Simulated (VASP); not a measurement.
# TiB (F-43m) in VASP: elastic constants with LDA

Aim: the elastic constants of TiB with LDA.

All numbers are computed with VASP 6.6.1; they aren't measurements. Logs are shortened: lines on timing, memory, paths and dates and some standing lists are left out, and cuts for length are marked.

**1. The cell of the first run**

The structure is cubic, space group F-43m (No. 216). Conventional cell: a = 4.689 Å, b = 4.689 Å, c = 4.689 Å, α = 90.00°, β = 90.00°, γ = 90.00°. Ti (site symmetry -43m) has 4 B at 2.03 Å within 2.7 Å. Within 2.7 Å of B (site symmetry -43m) lie 4 Ti at 2.03 Å.

**2. Elastic constants, LDA**

INCAR

```
SYSTEM = TiB
ALGO     = Normal         ! electronic algorithm
EDIFF    = 1E-8           ! SCF threshold, eV
ENCUT    = 600            ! plane-wave cutoff, eV
GGA      = CA             ! functional
IBRION   = 6              ! ionic algorithm
ISIF     = 3              ! what is computed and relaxed
ISMEAR   = -1             ! smearing method
LASPH    = .True.         ! aspherical terms in the spheres
LCHARG   = .False.        ! write CHGCAR
LREAL    = .False.        ! projectors in reciprocal space
LWAVE    = .False.        ! write WAVECAR
NBANDS   = 14             ! bands
NELM     = 60             ! most SCF steps
NFREE    = 2            
NSW      = 1              ! ionic steps
POTIM    = 0.015          ! step
PREC     = Accurate       ! precision mode
SIGMA    = 0.15           ! smearing width, eV
```

KPOINTS

```
k-points
0
Gamma
  16 16 16
  0 0 0
```

POSCAR

```
TiB
1.0
    0.0000000000      2.3446963606      2.3446963606
    2.3446963606      0.0000000000      2.3446963606
    2.3446963606      2.3446963606      0.0000000000
Ti B
1 1
Direct
    0.7500000000      0.7500000000      0.7500000000
    0.0000000000      0.0000000000      0.0000000000
```

Potentials or basis: VASP PAW LDA potentials, release 64 (Ti_sv, B).

Launch:

```bash
cat potpaw_LDA.64/Ti_sv/POTCAR potpaw_LDA.64/B/POTCAR > POTCAR
mpirun -np 1 vasp_std > vasp.out
```

OUTCAR:

```text
SYSTEM = TiB
   EDIFF = 1E-8
   ENCUT = 600
   GGA = CA
   IBRION = 6
   ISIF = 3
   ISMEAR = -1
   LASPH = .True.
   LREAL = .False.
   NELM = 60
   NFREE = 2
   NSW = 1
   POTIM = 0.015
   PREC = Accurate

 ion  position               nearest neighbor table
   1  0.750  0.750  0.750-   2 2.03   2 2.03   2 2.03   2 2.03
   2  0.000  0.000  0.000-   1 2.03   1 2.03   1 2.03   1 2.03

  LATTYP: Found a face centered cubic cell.
 ALAT       =     4.6893927212

  Lattice vectors:

 A1 = (   0.0000000000,   2.3446963606,   2.3446963606)
 A2 = (   2.3446963606,   0.0000000000,   2.3446963606)
 A3 = (   2.3446963606,   2.3446963606,   0.0000000000)

Analysis of symmetry for initial positions (statically):
=====================================================================
 Subroutine PRICEL returns:
 Original cell was already a primitive cell.

 Routine SETGRP: Setting up the symmetry group for a
 face centered cubic supercell.

 Subroutine GETGRP returns: Found 24 space group operations
 (whereof 24 operations were pure point group operations)
 out of a pool of 48 trial point group operations.

The static configuration has the point symmetry T_d .

Analysis of symmetry for dynamics (positions and initial velocities):
=====================================================================
 Subroutine PRICEL returns:
 Original cell was already a primitive cell.

 Routine SETGRP: Setting up the symmetry group for a
 face centered cubic supercell.

 Subroutine GETGRP returns: Found 24 space group operations
 (whereof 24 operations were pure point group operations)
 out of a pool of 48 trial point group operations.

The dynamic configuration has the point symmetry T_d .

 Subroutine INISYM returns: Found 24 space group operations
 (whereof 24 operations are pure point group operations),
 and found     1 'primitive' translations

----------------------------------------------------------------------------------------

                                     Primitive cell

  volume of cell :      25.7804

  direct lattice vectors                    reciprocal lattice vectors
     0.000000000  2.344696361  2.344696361    -0.213247228  0.213247228  0.213247228
     2.344696361  0.000000000  2.344696361     0.213247228 -0.213247228  0.213247228
     2.344696361  2.344696361  0.000000000     0.213247228  0.213247228 -0.213247228

  length of vectors
     3.315901393  3.315901393  3.315901393     0.369355034  0.369355034  0.369355034

  position of ions in fractional coordinates (direct lattice)
     0.750000000  0.750000000  0.750000000
     0.000000000  0.000000000  0.000000000

  ion indices of the primitive-cell ions
   primitive index   ion index
                 1           1
                 2           2

----------------------------------------------------------------------------------------

 KPOINTS: k-points

Automatic generation of k-mesh.
 Grid dimensions read from file:
 generate k-points for:   16   16   16

 Generating k-lattice:

  Cartesian coordinates                     Fractional coordinates (reciprocal lattice)
    -0.013327952  0.013327952  0.013327952     0.062500000  0.000000000  0.000000000
     0.013327952 -0.013327952  0.013327952     0.000000000  0.062500000  0.000000000
     0.013327952  0.013327952 -0.013327952     0.000000000  0.000000000  0.062500000
[... 106 lines left out ...]

------------------------ aborting loop because EDIFF is reached ----------------------------------------

  FORCE on cell =-STRESS in cart. coord.  units (eV):
  Direction    XX          YY          ZZ          XY          YZ          ZX
  --------------------------------------------------------------------------------------
  -------------------------------------------------------------------------------------
  Total        2.4440619      2.4440619      2.4440619      0.0000000      0.0000000      0.0000000
  in kB      151.8913242    151.8913242    151.8913242      0.0000000      0.0000000      0.0000000
  external PRESSURE =     151.8913242 kB  Pullay stress =       0.0000000 kB
[... 89 lines left out ...]
  FREE ENERGIE OF THE ION-ELECTRON SYSTEM (eV)
  ---------------------------------------------------
  free  energy   TOTEN  =       -14.3210983999 eV

  energy  without entropy=      -14.2149486659  energy(sigma->0) =      -14.26802353

[... ionic steps 4 to 14 ...]

--------------------------------------- Ionic step       15  -------------------------------------------

 number of electron      15.0000000 magnetization

------------------------ aborting loop because EDIFF is reached ----------------------------------------
[... 67 lines left out ...]
--------------------------------------- Ionic step       17  -------------------------------------------

 number of electron      15.0000000 magnetization

 Free energy of the ion-electron system (eV)
  ---------------------------------------------------
  ext. energy  EPLUGINS =         0.00000000
  ---------------------------------------------------
  free energy    TOTEN  =       -14.35850418 eV

  energy without entropy =      -14.25021396  energy(sigma->0) =      -14.30435907

 E-fermi :   5.8723     XC(G=0): -11.4250

 val. band max:        5.8689944264   @ k =   0.4375   0.2500   0.0000
 cond. band min:       5.8789222081   @ k =   0.0000   0.3125   0.3125
 fundamental gap:      0.0099277817
 Fermi energy:         5.8723466150

 k-point     1 :       0.0000    0.0000    0.0000
  band No.  band energies     occupation
      1     -49.1700      2.00000
      2     -25.7631      2.00000
      3     -25.7630      2.00000
      4     -25.7628      2.00000
      5      -2.2340      2.00000
      6       4.5959      1.99960
      7       4.6168      1.99954
      8       4.6395      1.99946
      9       8.2931      0.00000
     10       8.2932      0.00000
     11      15.3035      0.00000
     12      15.5295      0.00000
     13      15.6416      0.00000
     14      15.6912      0.00000
[... 377 lines left out ...]
      1     -49.1672      2.00000
      2     -25.7862      2.00000
      3     -25.7706      2.00000
      4     -25.7651      2.00000
      5      -2.0292      2.00000
      6       4.4788      1.99982
      7       4.6891      1.99925
      8       4.7192      1.99908
      9       8.1660      0.00000
     10       8.2939      0.00000
     11      15.1259      0.00000
     12      15.2125      0.00000
     13      15.6094      0.00000
     14      15.7711      0.00000

 [... further k-points ...]
[... 5 lines left out ...]
  --------------------------------------------------------------------------------------
  -------------------------------------------------------------------------------------
  Total        2.4426878      2.4508785      2.4508785      0.0000000      0.2367678     -0.0000000
  in kB      151.8059247    152.3149524    152.3149524      0.0000000     14.7144263     -0.0000000
  external PRESSURE =     152.1452765 kB  Pullay stress =       0.0000000 kB
[... 17 lines left out ...]
  FREE ENERGIE OF THE ION-ELECTRON SYSTEM (eV)
  ---------------------------------------------------
  free  energy   TOTEN  =       -14.3585041841 eV

  energy  without entropy=      -14.2502139550  energy(sigma->0) =      -14.30435907

 INTERNAL STRAIN TENSORS FROM STRAINED CELLS
 ============================================

 INTERNAL STRAIN TENSOR FOR ION    1 for displacements in x,y,z  (eV/Angst):
          X           Y           Z          XY          YZ          ZX
  --------------------------------------------------------------------------------
  x    -0.00000     0.00000     0.00000     0.00000    15.76513    -0.00000
  y    -0.00000    -0.00000     0.00000     0.00000     0.00000    15.76542
  z    -0.00000    -0.00000     0.00000    15.76544     0.00000     0.00000

 INTERNAL STRAIN TENSORS FROM DISPLACED ATOMS
 ============================================

 INTERNAL STRAIN TENSOR FOR ION    1 for displacements in x,y,z  (eV/Angst):
          X           Y           Z          XY          YZ          ZX
  --------------------------------------------------------------------------------
  x     0.00000    -0.00000    -0.00000    -0.00000    15.76137     0.00000
  y    -0.00000     0.00000    -0.00000    -0.00000    -0.00000    15.76137
  z    -0.00000    -0.00000     0.00000    15.76137     0.00000    -0.00000

 INTERNAL STRAIN TENSOR FOR ION    2 for displacements in x,y,z  (eV/Angst):
          X           Y           Z          XY          YZ          ZX
  --------------------------------------------------------------------------------
  x    -0.00000     0.00000     0.00000     0.00000   -15.77063     0.00000
  y    -0.00000    -0.00000    -0.00000     0.00000     0.00000   -15.77063
  z     0.00000     0.00000    -0.00000   -15.77063     0.00000     0.00000

 Eigenvectors and eigenvalues of the dynamical matrix
 ----------------------------------------------------

   1 f  =   18.545304 THz   116.523585 2PiTHz  618.604771 cm-1    76.697182 meV
             X         Y         Z           dx          dy          dz
      3.517045  3.517045  3.517045    -0.429149    0.000000    0.000000
      0.000000  0.000000  0.000000     0.903234    0.000000    0.000000
[... 21 lines left out ...]
   6 f/i=    0.000798 THz     0.005012 2PiTHz    0.026608 cm-1     0.003299 meV
             X         Y         Z           dx          dy          dz
      3.517045  3.517045  3.517045     0.000000    0.000000    0.903234
      0.000000  0.000000  0.000000     0.000000    0.000000    0.429149

--------------------------------------------------------------------------------------------------------

 ELASTIC MODULI CONTR FROM IONIC RELAXATION (kBar)
 Direction    XX          YY          ZZ          XY          YZ          ZX
 --------------------------------------------------------------------------------
 XX          -0.0000     -0.0000     -0.0000      0.0000     -0.0000      0.0000
 YY          -0.0000     -0.0000     -0.0000      0.0000      0.0000     -0.0000
 ZZ          -0.0000     -0.0000     -0.0000     -0.0000      0.0000      0.0000
 XY           0.0000      0.0000     -0.0000  -1244.7423      0.0000      0.0000
 YZ          -0.0000      0.0000      0.0000      0.0000  -1244.7423     -0.0000
 ZX           0.0000     -0.0000      0.0000      0.0000     -0.0000  -1244.7423
 --------------------------------------------------------------------------------

 TOTAL ELASTIC MODULI (kBar)
 Direction    XX          YY          ZZ          XY          YZ          ZX
 --------------------------------------------------------------------------------
 XX        1027.1494   1716.4187   1716.4187      0.0000     -0.0000      0.0000
 YY        1716.4187   1027.1494   1716.4187      0.0000      0.0000     -0.0000
 ZZ        1716.4187   1716.4187   1027.1494      0.0000      0.0000      0.0000
 XY           0.0000      0.0000      0.0000   -180.5785      0.0000      0.0000
 YZ          -0.0000      0.0000      0.0000      0.0000   -180.5785     -0.0000
 ZX           0.0000     -0.0000      0.0000      0.0000     -0.0000   -180.5785
 --------------------------------------------------------------------------------
```

Run time: 32 min. Hardware: 1 thread of Intel Xeon 6975P-C (Granite Rapids), shared host; peak memory 0.85 GiB.

Results:

| Item | Value |
| --- | --- |
| Elastic constants C11, C12, C44 | 118, 187, -18 GPa |
| Voigt bulk modulus | 164 GPa |
| Highest phonon frequency at Γ | 619 cm⁻¹ |

Phonon frequencies in cm⁻¹ (negative: imaginary):
```
              q point        frequencies
(0.000, 0.000, 0.000)  0 0 0 619 619 619
```

Elastic tensor in Voigt notation (GPa, in the Cartesian axes of the cell as first typed):
```
118 187 187   0   0   0
187 118 187   0   0   0
187 187 118   0   0   0
  0   0   0 -18   0   0
  0   0   0   0 -18   0
  0   0   0   0   0 -18
```

Clamped-ion elastic tensor (GPa):
```
118 187 187   0   0   0
187 118 187   0   0   0
187 187 118   0   0   0
  0   0   0 106   0   0
  0   0   0   0 106   0
  0   0   0   0   0 106
```

On the elastic constants: the cell is under a pressure of 15.2 GPa, the mean of the first three numbers on the first "in kB" line of OUTCAR. By convention, VASP's IBRION = 6 tables give the curvature of the energy in logarithmic strain, while the moduli and stability follow from the slopes of stress against strain. In a stressed cell the two differ by the pressure in the nine constants of the upper-left block (C11, C12, …, C33). So 15.2 GPa was added to those nine, and the others, such as C44, are unchanged. That makes C11 118 GPa in place of 103, and the Voigt bulk modulus 164 GPa in place of 149. The table in the OUTCAR excerpt is as VASP printed it.

Caveat: the cell is under stress, which shifts elastic constants; the elastic tensor has a negative eigenvalue, so either the cell is unstable as it stands or the mesh is too thin.
